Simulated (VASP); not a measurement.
Input of a VASP 6.6.1 run:

Contents of INCAR:

```
  PREC = Accurate
  ENCUT = 400
  EDIFF = 1E-6
  ISMEAR = 0
  SIGMA = 0.04
  LREAL = False
  LASPH = True
  NELM = 120
  ALGO = Normal
  ISIF = 2
  LWAVE = False
  LCHARG = False
  LDIPOL = True
  IDIPOL = 3
  DIPOL = 0.5 0.5 0.361
  GGA = PE
  IVDW = 12
  NBANDS = 18
  GGA_COMPAT = False
  NELMDL = -8
```

Contents of KPOINTS:

```
Automatic mesh
0
Gamma
  12 12 1
```

Contents of POSCAR:

```
TaS2
1.0
    3.3117447885      0.0000000000      0.0000000000
   -1.6558723943      2.8680551177      0.0000000000
    0.0000000000      0.0000000000     25.9200000000
S Ta
2 1
Direct
    0.6666666667      0.3333333333      0.3008192327
    0.6666666667      0.3333333333      0.4216165872
    0.3333333333      0.6666666667      0.3613243878
```

Potentials or basis: VASP PAW PBE potentials, release 64 (S, Ta_pv).

Command:

```sh
$ cat potpaw_PBE.64/S/POTCAR potpaw_PBE.64/Ta_pv/POTCAR > POTCAR
$ mpirun -np 1 vasp_std > vasp.out
```

(1) Estimate the largest force.

(2) What does it give for the dispersion energy per atom?

## Answers

(1) 0.079 eV/Å.

(2) -0.289 eV.

Run time: the PBE+D3(BJ) single point behind this (3 atoms in its input) needed 3.3 min on one MPI rank of Intel Xeon 8259CL. The host was shared, so the time is rough.
